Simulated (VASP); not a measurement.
# BiAu (C2/m) in VASP: single point with PBEsol

Aim: the single point of BiAu with PBEsol.

Program: VASP 6.6.1. These are calculated values, not measurements. Logs are shortened: lines on timing, memory, paths and dates and some standing lists are left out, and cuts for length are marked.

### Step 1. The cell of the first run

Symmetry: C2/m, No. 12, monoclinic system. Conventional cell: a = 4.343 Å, b = 4.335 Å, c = 5.593 Å, α = 90.00°, β = 91.64°, γ = 90.00°. Bi (site symmetry 2/m) has 2 Au at 2.80 Å and 4 Bi at 3.07 Å within 3.7 Å. Within 3.7 Å of Au (site symmetry 2/m) lie 2 Bi at 2.80 Å and 4 Au at 3.07 Å.

### Step 2. Single point, PBEsol

File INCAR:

```
SYSTEM = BiAu
PREC = Accurate
ENCUT = 520
EDIFF = 1E-7
ISMEAR = 0
SIGMA = 0.1
LREAL = .FALSE.
LASPH = .TRUE.
NELM = 100
ALGO = Normal
ISIF = 2
LWAVE = .FALSE.
LCHARG = .FALSE.
GGA = PS
NBANDS = 20
```

File KPOINTS:

```
regular mesh
0
G
  14 14 8
  0 0 0
```

File POSCAR:

```
BiAu
1.0
    2.1712818375     -2.1673933589      0.0003030553
    2.1712818375      2.1673933589      0.0003030553
   -0.1610321454      0.0000000000      5.5906418508
Bi Au
1 1
Direct
    0.0000000000      0.0000000000      0.5000000000
    0.0000000000      0.0000000000      0.0000000000
```

Potentials or basis: VASP PAW PBE potentials, release 64 (Bi_d, Au).

Run with:

```bash
$ cat potpaw_PBE.64/Bi_d/POTCAR potpaw_PBE.64/Au/POTCAR > POTCAR
$ mpirun -np 1 vasp_std > vasp.out
```

OUTCAR:

```text
SYSTEM = BiAu
   PREC = Accurate
   ENCUT = 520
   EDIFF = 1E-7
   ISMEAR = 0
   LREAL = .FALSE.
   LASPH = .TRUE.
   NELM = 100
   ISIF = 2
   GGA = PS

 ion  position               nearest neighbor table
   1  0.000  0.000  0.500-   2 2.80   2 2.80
   2  0.000  0.000  0.000-   1 2.80   1 2.80

  LATTYP: Found a base centered monoclinic cell.
 ALAT       =     4.3425637173
 B/A-ratio  =     0.9982091225
 C/A-ratio  =     1.2879397768
 COS(beta)  =    -0.0286524162

  Lattice vectors:

 A1 = (   2.1712818375,  -2.1673933589,   0.0003030553)
 A2 = (   2.1712818375,   2.1673933589,   0.0003030553)
 A3 = (  -0.1610321454,   0.0000000000,   5.5906418508)

Analysis of symmetry for initial positions (statically):
=====================================================================
 Subroutine PRICEL returns:
 Original cell was already a primitive cell.

 Routine SETGRP: Setting up the symmetry group for a
 base centered monoclinic supercell.

 Subroutine GETGRP returns: Found  4 space group operations
 (whereof  4 operations were pure point group operations)
 out of a pool of  4 trial point group operations.

The static configuration has the point symmetry C_2h.

Analysis of symmetry for dynamics (positions and initial velocities):
=====================================================================
 Subroutine PRICEL returns:
 Original cell was already a primitive cell.

 Routine SETGRP: Setting up the symmetry group for a
 base centered monoclinic supercell.

 Subroutine GETGRP returns: Found  4 space group operations
 (whereof  4 operations were pure point group operations)
 out of a pool of  4 trial point group operations.

The dynamic configuration has the point symmetry C_2h.

 Subroutine INISYM returns: Found  4 space group operations
 (whereof  4 operations are pure point group operations),
 and found     1 'primitive' translations

----------------------------------------------------------------------------------------

                                     Primitive cell

  volume of cell :      52.6196

  direct lattice vectors                    reciprocal lattice vectors
     2.171281838 -2.167393359  0.000303055     0.230277793 -0.230691858  0.006632893
     2.171281838  2.167393359  0.000303055     0.230277793  0.230691858  0.006632893
    -0.161032145  0.000000000  5.590641851    -0.000024966  0.000000000  0.178869619

  length of vectors
     3.067907900  3.067907900  5.592960545     0.326022377  0.326022377  0.178869621

  position of ions in fractional coordinates (direct lattice)
     0.000000000  0.000000000  0.500000000
     0.000000000  0.000000000  0.000000000

  ion indices of the primitive-cell ions
   primitive index   ion index
                 1           1
                 2           2

----------------------------------------------------------------------------------------

 KPOINTS: regular mesh

Automatic generation of k-mesh.
 Grid dimensions read from file:
 generate k-points for:   14   14    8

 Generating k-lattice:

  Cartesian coordinates                     Fractional coordinates (reciprocal lattice)
     0.016448414 -0.016477990  0.000473778     0.071428571 -0.000000000  0.000000000
     0.016448414  0.016477990  0.000473778    -0.000000000  0.071428571  0.000000000
    -0.000003121  0.000000000  0.022358702     0.000000000  0.000000000  0.125000000

  Length of vectors
     0.023287313  0.023287313  0.022358703

  Shift w.r.t. Gamma in fractional coordinates (k-lattice)
     0.000000000  0.000000000  0.000000000

 Subroutine IBZKPT returns following result:
 ===========================================

 Found    429 irreducible k-points:

 Following reciprocal coordinates:
            Coordinates               Weight
  0.000000  0.000000  0.000000      1.000000
  0.071429  0.000000  0.000000      4.000000
  0.142857  0.000000  0.000000      4.000000
  0.214286  0.000000  0.000000      4.000000
  0.285714  0.000000  0.000000      4.000000
  0.357143  0.000000  0.000000      4.000000
[... 16 lines left out ...]
  0.214286  0.142857 -0.000000      4.000000
  0.285714  0.142857  0.000000      4.000000
 [... further k-points ...]
   k-points           NKPTS =    429   k-points in BZ     NKDIM =    429   number of bands    NBANDS=     20
   number of dos      NEDOS =    301   number of ions     NIONS =      2
   total plane-waves  NPLWV =  24192
   dimension x,y,z NGX =    24 NGY =   24 NGZ =   42
   dimension x,y,z NGXF=    48 NGYF=   48 NGZF=   84
   ions per type =               1   1
   NGX,Y,Z   is equivalent  to a cutoff of  13.01, 13.01, 12.48 a.u.
   NGXF,Y,Z  is equivalent  to a cutoff of  26.01, 26.01, 24.97 a.u.
 SYSTEM =  BiAu
   PREC   = accura    normal or accurate (medium, high low for compatibility)
   ISTART =      0    job   : 0-new  1-cont  2-samecut
   ICHARG =      2    charge: 1-file 2-atom 10-const
   ISPIN  =      1    spin polarized calculation?
   LNONCOLLINEAR =      F non collinear calculations
   LSORBIT =      F    spin-orbit coupling
   LASPH  =      T    aspherical Exc in radial PAW
   ENCUT  =  520.0 eV  38.22 Ry    6.18 a.u.   5.70  5.70 10.40*2*pi/ulx,y,z
   NELM   =    100;   NELMIN=  2; NELMDL= -5     # of ELM steps
   EDIFF  = 0.1E-06   stopping-criterion for ELM
   LREAL  =      F    real-space projection
   EDIFFG = 0.1E-05   stopping-criterion for IOM
   NSW    =      0    number of steps for IOM
   IBRION =     -1    ionic relax: 0-MD 1-quasi-New 2-CG
   NFREE  =      0    steps in history (QN), initial steepest desc. (CG)
   ISIF   =      2    stress and relaxation
   ISYM   =      2    0-nonsym 1-usesym 2-fastsym
   POTIM  = 0.5000    time-step for ionic-motion
   TEBEG  =    0.0;   TEEND  =   0.0 temperature during run
   PSTRESS=    0.0 pullay stress
   NELECT =      26.0000    total number of electrons
   NUPDOWN=      -1.0000    fix difference up-down
   EMIN   =  10.00;   EMAX   =-10.00  energy-range for DOS
   EFERMI =   0.00;   METHOD = LEGACY
   ISMEAR =     0;   SIGMA  =   0.10  broadening in eV -4-tet -1-fermi 0-gaus
   EFERMI_NEDOS =   21; number of points for ismear=-14 and -15
   IALGO  =     38    algorithm
   IMIX   =      4    mixing-type and parameters
     AMIX     =   0.40;   BMIX     =  1.00
     AMIX_MAG =   1.60;   BMIX_MAG =  1.00
  volume/ion in A,a.u.               =      26.31       177.55
  Fermi-wavevector in a.u.,A,eV,Ry     =   1.294246  2.445770 22.790748  1.675073
  Thomas-Fermi vector in A             =   2.425841
   LORBIT       =      0    0 simple, 1 ext, 2 COOP (PROOUT), +10 PAW based schemes
   GGA     = PS    functional components
   LHFCALC =     F    Hartree Fock is set to
   AEXX    =    0.0000 exact exchange contribution
   IVDW    =     0    specifies the selected vdW correction
   LEPSILON=     F    determine dielectric tensor
   LRPA    =     F    only Hartree local field effects (RPA)
 non-spin polarized calculation
 Gauss-broadening in eV      SIGMA  =   0.10
  energy-cutoff  :      520.00
  volume of cell :       52.62
 maximum number of plane-waves:      1433
   NGX = 11   NGY = 11   NGZ = 21

 number of electron      26.0000004 magnetization

 Free energy of the ion-electron system (eV)
  ---------------------------------------------------
  ext. energy  EPLUGINS =         0.00000000
  ---------------------------------------------------
  free energy    TOTEN  =        -7.68468545 eV

  energy without entropy =       -7.68038713  energy(sigma->0) =       -7.68253629

 E-fermi :   6.9065     XC(G=0): -10.7443

 val. band max:        6.9039956646   @ k =  -0.0714   0.3571   0.1250
 cond. band min:       6.9106010061   @ k =   0.0714   0.0000   0.2500
 fundamental gap:      0.0066053414
 Fermi energy:         6.9064536075

 k-point     1 :       0.0000    0.0000    0.0000
  band No.  band energies     occupation
      1     -16.3824      2.00000
      2     -16.1170      2.00000
      3     -15.8422      2.00000
      4     -15.8419      2.00000
      5     -15.8256      2.00000
      6      -6.6072      2.00000
[... 12 lines left out ...]
     19      18.6641      0.00000
     20      19.1296      0.00000

 k-point     2 :       0.0714    0.0000    0.0000
  band No.  band energies     occupation
      1     -16.3661      2.00000
      2     -16.1088      2.00000
      3     -15.8508      2.00000
      4     -15.8415      2.00000
      5     -15.8328      2.00000
      6      -6.5313      2.00000
[... 12 lines left out ...]
     19      18.3160      0.00000
     20      18.9877      0.00000

 k-point     3 :       0.1429    0.0000    0.0000
  band No.  band energies     occupation
      1     -16.3251      2.00000
      2     -16.0814      2.00000
      3     -15.8750      2.00000
      4     -15.8536      2.00000
      5     -15.8391      2.00000
      6      -6.3047      2.00000
[... 12 lines left out ...]
     19      17.8724      0.00000
     20      19.2179      0.00000

 k-point     4 :       0.2143    0.0000    0.0000
  band No.  band energies     occupation
      1     -16.2793      2.00000
      2     -16.0283      2.00000
      3     -15.9098      2.00000
      4     -15.8827      2.00000
      5     -15.8363      2.00000
      6      -5.9344      2.00000
[... 12 lines left out ...]
     19      18.2239      0.00000
     20      19.5856      0.00000

 k-point     5 :       0.2857    0.0000    0.0000
  band No.  band energies     occupation
      1     -16.2452      2.00000
      2     -15.9531      2.00000
      3     -15.9475      2.00000
      4     -15.9150      2.00000
      5     -15.8331      2.00000
      6      -5.4410      2.00000
[... 12 lines left out ...]
     19      18.8587      0.00000
     20      20.0500      0.00000
[... 353 lines left out ...]
      6      -6.4551      2.00000
[... 12 lines left out ...]
     19      18.2890      0.00000
     20      18.5825      0.00000

 k-point    22 :       0.1429    0.1429    0.0000
  band No.  band energies     occupation
      1     -16.2534      2.00000
      2     -16.0596      2.00000
      3     -15.8834      2.00000
      4     -15.8731      2.00000
      5     -15.8702      2.00000
      6      -6.0041      2.00000
[... 12 lines left out ...]
     19      18.0353      0.00000
     20      18.4512      0.00000

 k-point    23 :       0.2143    0.1429   -0.0000
  band No.  band energies     occupation
      1     -16.1936      2.00000
      2     -16.0198      2.00000
      3     -15.9143      2.00000
      4     -15.9062      2.00000
      5     -15.8686      2.00000
      6      -5.6357      2.00000
[... 12 lines left out ...]
     19      18.3651      0.00000
     20      18.9265      0.00000

 k-point    24 :       0.2857    0.1429    0.0000
  band No.  band energies     occupation
      1     -16.1530      2.00000
      2     -15.9544      2.00000
      3     -15.9462      2.00000
      4     -15.9414      2.00000
      5     -15.8651      2.00000
      6      -5.1447      2.00000
[... 12 lines left out ...]
     19      18.1989      0.00000
     20      19.0524      0.00000

 [... further k-points ...]

------------------------ aborting loop because EDIFF is reached ----------------------------------------

  FORCE on cell =-STRESS in cart. coord.  units (eV):
  Direction    XX          YY          ZZ          XY          YZ          ZX
  --------------------------------------------------------------------------------------
  -------------------------------------------------------------------------------------
  Total       -0.0318120     -0.0291680      0.0055037      0.0000000      0.0000000      0.0002908
  in kB       -0.9686211     -0.8881176      0.1675796      0.0000000      0.0000000      0.0088553
  external PRESSURE =      -0.5630530 kB  Pullay stress =       0.0000000 kB

 VOLUME and BASIS-vectors are now :
 -----------------------------------------------------------------------------
  energy-cutoff  :      520.00
  volume of cell :       52.62
      direct lattice vectors                 reciprocal lattice vectors
     2.171281838 -2.167393359  0.000303055     0.230277793 -0.230691858  0.006632893
     2.171281838  2.167393359  0.000303055     0.230277793  0.230691858  0.006632893
    -0.161032145  0.000000000  5.590641851    -0.000024966  0.000000000  0.178869619

 POSITION                                       TOTAL-FORCE (eV/Angst)
 -----------------------------------------------------------------------------------
     -0.08052      0.00000      2.79532         0.000000      0.000000      0.000000
      0.00000      0.00000      0.00000        -0.000000      0.000000      0.000000
 -----------------------------------------------------------------------------------
    total drift:                                0.000000     -0.000000      0.000000

  FREE ENERGIE OF THE ION-ELECTRON SYSTEM (eV)
  ---------------------------------------------------
  free  energy   TOTEN  =        -7.6846854504 eV

  energy  without entropy=       -7.6803871277  energy(sigma->0) =       -7.68253629
```

It took 4.7 min on 1 thread of AMD EPYC 7R13 (Zen 3), shared host; peak memory 0.5 GiB.

Results:

| Quantity | Value |
| --- | --- |
| Free energy | -7.6847 eV |
| Pressure | -0.1 GPa |
| Band gap on the k mesh | zero (bands 13 and 14 overlap by 5.16 eV) |

Levels at points of the mesh, in eV from the Fermi level:
| k point | band 9 | band 10 | band 11 | band 12 | band 13 | band 14 | band 15 | band 16 | band 17 | band 18 |
| --- | --- | --- | --- | --- | --- | --- | --- | --- | --- | --- |
| (0.00, 0.00, 0.00) | -3.90 | -2.98 | -2.98 | -2.76 | -2.20 | 4.58 | 4.59 | 9.37 | 9.87 | 10.17 |
| (0.50, 0.00, 0.00) | -4.27 | -2.95 | -2.86 | -2.64 | -1.50 | 1.07 | 1.71 | 5.93 | 7.15 | 11.02 |
| (0.50, 0.50, 0.00) | -3.96 | -2.95 | -2.92 | -2.38 | -1.55 | 0.86 | 3.78 | 4.53 | 4.73 | 4.75 |
| (0.00, 0.00, 0.50) | -4.52 | -3.06 | -3.06 | -2.20 | 3.42 | 3.76 | 5.08 | 5.09 | 9.14 | 9.53 |
| (0.50, 0.00, 0.50) | -4.43 | -3.08 | -2.95 | -2.93 | -0.42 | 0.21 | 6.26 | 7.10 | 7.69 | 8.90 |
| (0.50, 0.50, 0.50) | -4.58 | -4.34 | -1.84 | -1.82 | -1.55 | 1.74 | 3.26 | 3.32 | 3.62 | 7.70 |

Caveat: the PAW data sets were made with another functional, which shifts forces and pressure a little; spin-orbit coupling is left out, which moves the levels of the heavy elements.
